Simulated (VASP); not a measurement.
# Sn2TeAs2 (P6mm) in VASP: single point with PBE

Aim: the single point of Sn2TeAs2 with PBE.

Everything below comes from runs of VASP 6.6.1. Logs are shortened: lines on timing, memory, paths and dates and some standing lists are left out, and cuts for length are marked.

## (1) The cell of the first run

Symmetry: P6mm, No. 183, hexagonal system. The conventional cell has a = 5.175 Å, b = 5.175 Å, c = 5.854 Å, α = 90.00°, β = 90.00°, γ = 120.00°. Sn (site symmetry 3m) has 2 As at 2.90 to 2.95 Å and 3 Sn at 2.99 Å and 3 Te at 3.79 Å within 3.8 Å. Te (site symmetry 6mm) has 6 As at 3.04 Å and 6 Sn at 3.79 Å within 4.0 Å. Within 3.8 Å of As (site symmetry 3m) lie 2 Sn at 2.90 to 2.95 Å and 3 As at 2.99 Å and 3 Te at 3.04 Å.

The cell was generated, and may not be a known phase.

## (2) Single point, PBE

INCAR

```
ALGO = Normal
EDIFF = 1E-6
ENCUT = 500
GGA = PE
GGA_COMPAT = False
ISIF = 2
ISMEAR = 0
LASPH = True
LCHARG = False
LREAL = False
LWAVE = False
NBANDS = 30
NELM = 120
PREC = Accurate
SIGMA = 0.2
```

KPOINTS

```
k-points
0
Gamma
  4 4 3
```

POSCAR

```
Sn2TeAs2
1.0
    5.1752133996      0.0000000000      0.0000000000
   -2.5876066998      4.4818662741      0.0000000000
    0.0000000000      0.0000000000      5.8539666725
Sn Te As
2 1 2
Direct
    0.3333333333      0.6666666667      0.3953914770
    0.6666666667      0.3333333333      0.3953914770
    0.0000000000      0.0000000000     -0.0040885060
    0.3333333333      0.6666666667      0.8996791360
    0.6666666667      0.3333333333      0.8996791360
```

Potentials or basis: VASP PAW PBE potentials, release 64 (Sn_d, Te, As).

Command:

```sh
$ cat potpaw_PBE.64/Sn_d/POTCAR potpaw_PBE.64/Te/POTCAR potpaw_PBE.64/As/POTCAR > POTCAR
$ mpirun -np 1 vasp_std > vasp.out
```

OUTCAR:

```text
EDIFF = 1E-6
   ENCUT = 500
   GGA = PE
   ISIF = 2
   ISMEAR = 0
   LASPH = True
   LREAL = False
   NELM = 120
   PREC = Accurate

 ion  position               nearest neighbor table
   1  0.333  0.667  0.395-   4 2.90   4 2.95   2 2.99   2 2.99   2 2.99
   2  0.667  0.333  0.395-   5 2.90   5 2.95   1 2.99   1 2.99   1 2.99
   3  0.000  0.000  0.996-   4 3.04   5 3.04   5 3.04   4 3.04   5 3.04   4 3.04
   4  0.333  0.667  0.900-   1 2.90   1 2.95   3 3.04   3 3.04   3 3.04
   5  0.667  0.333  0.900-   2 2.90   2 2.95   3 3.04   3 3.04   3 3.04

  LATTYP: Found a hexagonal cell.
 ALAT       =     5.1752133996
 C/A-ratio  =     1.1311546444

  Lattice vectors:

 A1 = (   5.1752133996,   0.0000000000,   0.0000000000)
 A2 = (  -2.5876066998,   4.4818662741,   0.0000000000)
 A3 = (   0.0000000000,   0.0000000000,   5.8539666725)

Analysis of symmetry for initial positions (statically):
=====================================================================
 Subroutine PRICEL returns:
 Original cell was already a primitive cell.

 Routine SETGRP: Setting up the symmetry group for a
 hexagonal supercell.

 Subroutine GETGRP returns: Found 12 space group operations
 (whereof 12 operations were pure point group operations)
 out of a pool of 24 trial point group operations.

The static configuration has the point symmetry C_6v.

Analysis of symmetry for dynamics (positions and initial velocities):
=====================================================================
 Subroutine PRICEL returns:
 Original cell was already a primitive cell.

 Routine SETGRP: Setting up the symmetry group for a
 hexagonal supercell.

 Subroutine GETGRP returns: Found 12 space group operations
 (whereof 12 operations were pure point group operations)
 out of a pool of 24 trial point group operations.

The dynamic configuration has the point symmetry C_6v.

 Subroutine INISYM returns: Found 12 space group operations
 (whereof 12 operations are pure point group operations),
 and found     1 'primitive' translations

----------------------------------------------------------------------------------------

                                     Primitive cell

  volume of cell :     135.7805

  direct lattice vectors                    reciprocal lattice vectors
     5.175213400  0.000000000  0.000000000     0.193228747  0.111560669  0.000000000
    -2.587606700  4.481866274  0.000000000     0.000000000  0.223121338  0.000000000
     0.000000000  0.000000000  5.853966673     0.000000000  0.000000000  0.170824341

  length of vectors
     5.175213400  5.175213400  5.853966673     0.223121338  0.223121338  0.170824341

  position of ions in fractional coordinates (direct lattice)
     0.333333333  0.666666667  0.395391477
     0.666666667  0.333333333  0.395391477
     0.000000000  0.000000000  0.995911494
     0.333333333  0.666666667  0.899679136
     0.666666667  0.333333333  0.899679136

  ion indices of the primitive-cell ions
   primitive index   ion index
                 1           1
                 2           2
                 3           3
                 4           4
                 5           5

----------------------------------------------------------------------------------------

 KPOINTS: k-points

Automatic generation of k-mesh.
 Grid dimensions read from file:
 generate k-points for:    4    4    3

 Generating k-lattice:

  Cartesian coordinates                     Fractional coordinates (reciprocal lattice)
     0.048307187  0.027890167  0.000000000     0.250000000  0.000000000  0.000000000
     0.000000000  0.055780335  0.000000000     0.000000000  0.250000000  0.000000000
     0.000000000  0.000000000  0.056941447     0.000000000  0.000000000  0.333333333

  Length of vectors
     0.055780335  0.055780335  0.056941447

  Shift w.r.t. Gamma in fractional coordinates (k-lattice)
     0.000000000  0.000000000  0.000000000

 Subroutine IBZKPT returns following result:
 ===========================================

 Found      8 irreducible k-points:

 Following reciprocal coordinates:
            Coordinates               Weight
  0.000000  0.000000  0.000000      1.000000
  0.250000 -0.000000  0.000000      6.000000
  0.500000 -0.000000  0.000000      3.000000
  0.250000  0.250000  0.000000      6.000000
  0.000000  0.000000  0.333333      2.000000
  0.250000 -0.000000  0.333333     12.000000
  0.500000 -0.000000  0.333333      6.000000
  0.250000  0.250000  0.333333     12.000000
   k-points           NKPTS =      8   k-points in BZ     NKDIM =      8   number of bands    NBANDS=     30
   number of dos      NEDOS =    301   number of ions     NIONS =      5
   total plane-waves  NPLWV =  76800
   dimension x,y,z NGX =    40 NGY =   40 NGZ =   48
   dimension x,y,z NGXF=    80 NGYF=   80 NGZF=   96
   ions per type =               2   1   2
   NGX,Y,Z   is equivalent  to a cutoff of  12.85, 12.85, 13.63 a.u.
   NGXF,Y,Z  is equivalent  to a cutoff of  25.70, 25.70, 27.26 a.u.
 SYSTEM =  unknown system
   PREC   = accura    normal or accurate (medium, high low for compatibility)
   ISTART =      0    job   : 0-new  1-cont  2-samecut
   ICHARG =      2    charge: 1-file 2-atom 10-const
   ISPIN  =      1    spin polarized calculation?
   LNONCOLLINEAR =      F non collinear calculations
   LSORBIT =      F    spin-orbit coupling
   LASPH  =      T    aspherical Exc in radial PAW
   ENCUT  =  500.0 eV  36.75 Ry    6.06 a.u.   9.44  9.44 10.67*2*pi/ulx,y,z
   NELM   =    120;   NELMIN=  2; NELMDL= -5     # of ELM steps
   EDIFF  = 0.1E-05   stopping-criterion for ELM
   LREAL  =      F    real-space projection
   EDIFFG = 0.1E-04   stopping-criterion for IOM
   NSW    =      0    number of steps for IOM
   IBRION =     -1    ionic relax: 0-MD 1-quasi-New 2-CG
   NFREE  =      0    steps in history (QN), initial steepest desc. (CG)
   ISIF   =      2    stress and relaxation
   ISYM   =      2    0-nonsym 1-usesym 2-fastsym
   POTIM  = 0.5000    time-step for ionic-motion
   TEBEG  =    0.0;   TEEND  =   0.0 temperature during run
   PSTRESS=    0.0 pullay stress
   NELECT =      44.0000    total number of electrons
   NUPDOWN=      -1.0000    fix difference up-down
   EMIN   =  10.00;   EMAX   =-10.00  energy-range for DOS
   EFERMI =   0.00;   METHOD = LEGACY
   ISMEAR =     0;   SIGMA  =   0.20  broadening in eV -4-tet -1-fermi 0-gaus
   EFERMI_NEDOS =   21; number of points for ismear=-14 and -15
   IALGO  =     38    algorithm
   IMIX   =      4    mixing-type and parameters
     AMIX     =   0.40;   BMIX     =  1.00
     AMIX_MAG =   1.60;   BMIX_MAG =  1.00
  volume/ion in A,a.u.               =      27.16       183.26
  Fermi-wavevector in a.u.,A,eV,Ry     =   1.124467  2.124934 17.203551  1.264425
  Thomas-Fermi vector in A             =   2.261139
   LORBIT       =      0    0 simple, 1 ext, 2 COOP (PROOUT), +10 PAW based schemes
   GGA     = PE    functional components
   LHFCALC =     F    Hartree Fock is set to
   AEXX    =    0.0000 exact exchange contribution
   IVDW    =     0    specifies the selected vdW correction
   LEPSILON=     F    determine dielectric tensor
   LRPA    =     F    only Hartree local field effects (RPA)
 non-spin polarized calculation
 Gauss-broadening in eV      SIGMA  =   0.20
  energy-cutoff  :      500.00
  volume of cell :      135.78
 maximum number of plane-waves:      3501
 NGX is ok and might be reduce to    40

 number of electron      43.9999993 magnetization

 Free energy of the ion-electron system (eV)
  ---------------------------------------------------
  ext. energy  EPLUGINS =         0.00000000
  ---------------------------------------------------
  free energy    TOTEN  =       -19.40949999 eV

  energy without entropy =      -19.35565258  energy(sigma->0) =      -19.38257628

 E-fermi :   5.8802     XC(G=0):  -9.7036

 val. band max:        5.8234528163   @ k =   0.2500  -0.0000   0.3333
 cond. band min:       6.0581871180   @ k =   0.2500   0.2500   0.3333
 fundamental gap:      0.2347343017
 Fermi energy:         5.8802418209

 k-point     1 :       0.0000    0.0000    0.0000
  band No.  band energies     occupation
      1     -15.3970      2.00000
      2     -15.3373      2.00000
      3     -15.3373      2.00000
      4     -15.3261      2.00000
      5     -15.3261      2.00000
      6     -15.2282      2.00000
[... 22 lines left out ...]
     29      11.0580      0.00000
     30      11.0581      0.00000

 k-point     2 :       0.2500   -0.0000    0.0000
  band No.  band energies     occupation
      1     -15.4010      2.00000
      2     -15.3781      2.00000
      3     -15.3690      2.00000
      4     -15.3304      2.00000
      5     -15.3163      2.00000
      6     -15.2389      2.00000
[... 22 lines left out ...]
     29      11.2221      0.00000
     30      11.3368      0.00000

 k-point     3 :       0.5000   -0.0000    0.0000
  band No.  band energies     occupation
      1     -15.4177      2.00000
      2     -15.4063      2.00000
      3     -15.3757      2.00000
      4     -15.3344      2.00000
      5     -15.3027      2.00000
      6     -15.2535      2.00000
[... 22 lines left out ...]
     29      11.9535      0.00000
     30      11.9537      0.00000

 k-point     4 :       0.2500    0.2500    0.0000
  band No.  band energies     occupation
      1     -15.4323      2.00000
      2     -15.3845      2.00000
      3     -15.3812      2.00000
      4     -15.3369      2.00000
      5     -15.2964      2.00000
      6     -15.2594      2.00000
[... 22 lines left out ...]
     29      11.8858      0.00000
     30      11.8992      0.00000

 k-point     5 :       0.0000    0.0000    0.3333
  band No.  band energies     occupation
      1     -15.3949      2.00000
      2     -15.3373      2.00000
      3     -15.3373      2.00000
      4     -15.3264      2.00000
      5     -15.3264      2.00000
      6     -15.2284      2.00000
[... 22 lines left out ...]
     29      11.1352      0.00000
     30      11.7180      0.00000

 k-point     6 :       0.2500   -0.0000    0.3333
  band No.  band energies     occupation
      1     -15.3997      2.00000
      2     -15.3781      2.00000
      3     -15.3683      2.00000
      4     -15.3307      2.00000
      5     -15.3166      2.00000
      6     -15.2391      2.00000
[... 22 lines left out ...]
     29      10.3251      0.00000
     30      10.8743      0.00000

 k-point     7 :       0.5000   -0.0000    0.3333
  band No.  band energies     occupation
      1     -15.4173      2.00000
      2     -15.4063      2.00000
      3     -15.3743      2.00000
      4     -15.3347      2.00000
      5     -15.3031      2.00000
      6     -15.2537      2.00000
[... 22 lines left out ...]
     29      11.2401      0.00000
     30      11.5852      0.00000

 k-point     8 :       0.2500    0.2500    0.3333
  band No.  band energies     occupation
      1     -15.4322      2.00000
      2     -15.3840      2.00000
      3     -15.3800      2.00000
      4     -15.3373      2.00000
      5     -15.2967      2.00000
      6     -15.2596      2.00000
[... 22 lines left out ...]
     29      10.0080      0.00000
     30      11.5454      0.00000

------------------------ aborting loop because EDIFF is reached ----------------------------------------

  FORCE on cell =-STRESS in cart. coord.  units (eV):
  Direction    XX          YY          ZZ          XY          YZ          ZX
  --------------------------------------------------------------------------------------
  -------------------------------------------------------------------------------------
  Total       -0.2081641     -0.2081641      0.0920798      0.0000000      0.0000000     -0.0000000
  in kB       -2.4562868     -2.4562868      1.0865199      0.0000000      0.0000000     -0.0000000
  external PRESSURE =      -1.2753512 kB  Pullay stress =       0.0000000 kB

 VOLUME and BASIS-vectors are now :
 -----------------------------------------------------------------------------
  energy-cutoff  :      500.00
  volume of cell :      135.78
      direct lattice vectors                 reciprocal lattice vectors
     5.175213400  0.000000000  0.000000000     0.193228747  0.111560669  0.000000000
    -2.587606700  4.481866274  0.000000000     0.000000000  0.223121338  0.000000000
     0.000000000  0.000000000  5.853966673     0.000000000  0.000000000  0.170824341

 POSITION                                       TOTAL-FORCE (eV/Angst)
 -----------------------------------------------------------------------------------
     -0.00000      2.98791      2.31461        -0.000000      0.000000     -0.000162
      2.58761      1.49396      2.31461         0.000000     -0.000000     -0.000162
      0.00000      0.00000      5.83003        -0.000000     -0.000000     -0.017729
     -0.00000      2.98791      5.26669        -0.000000     -0.000000      0.009027
      2.58761      1.49396      5.26669        -0.000000     -0.000000      0.009027
 -----------------------------------------------------------------------------------
    total drift:                               -0.000000     -0.000000     -0.000677

  FREE ENERGIE OF THE ION-ELECTRON SYSTEM (eV)
  ---------------------------------------------------
  free  energy   TOTEN  =       -19.4094999854 eV

  energy  without entropy=      -19.3556525787  energy(sigma->0) =      -19.38257628
```

Run time: 54 s. Hardware: 1 thread of Intel Xeon 8481C, shared host; peak memory 0.26 GiB.

What came out:

| Item | Value |
| --- | --- |
| Free energy | -19.4095 eV |
| Pressure | -0.1 GPa |
| Largest force | 0.018 eV/Å |
| Band gap on the k mesh | zero (bands 22 and 23 overlap by 0.81 eV) |

Forces on the atoms (eV/Å):
```
Sn   0.000  0.000  0.000
Sn   0.000  0.000  0.000
Te   0.000  0.000 -0.018
As   0.000  0.000  0.009
As   0.000  0.000  0.009
```

Levels at points of the mesh, in eV from the Fermi level:
```
           k point  band 18  band 19  band 20  band 21  band 22  band 23  band 24  band 25  band 26  band 27
(0.00, 0.00, 0.00)    -3.46    -3.46    -2.44    -1.41    -0.34    -0.20    -0.20     3.01     3.01     4.22
(0.50, 0.00, 0.00)    -3.14    -1.68    -1.19    -0.74    -0.60     1.09     1.34     1.60     2.41     4.40
```

Caveat: spin-orbit coupling is left out, which moves the levels of the heavy elements.

The gap in the log of VASP goes by the Fermi energy; the results here count the filled bands.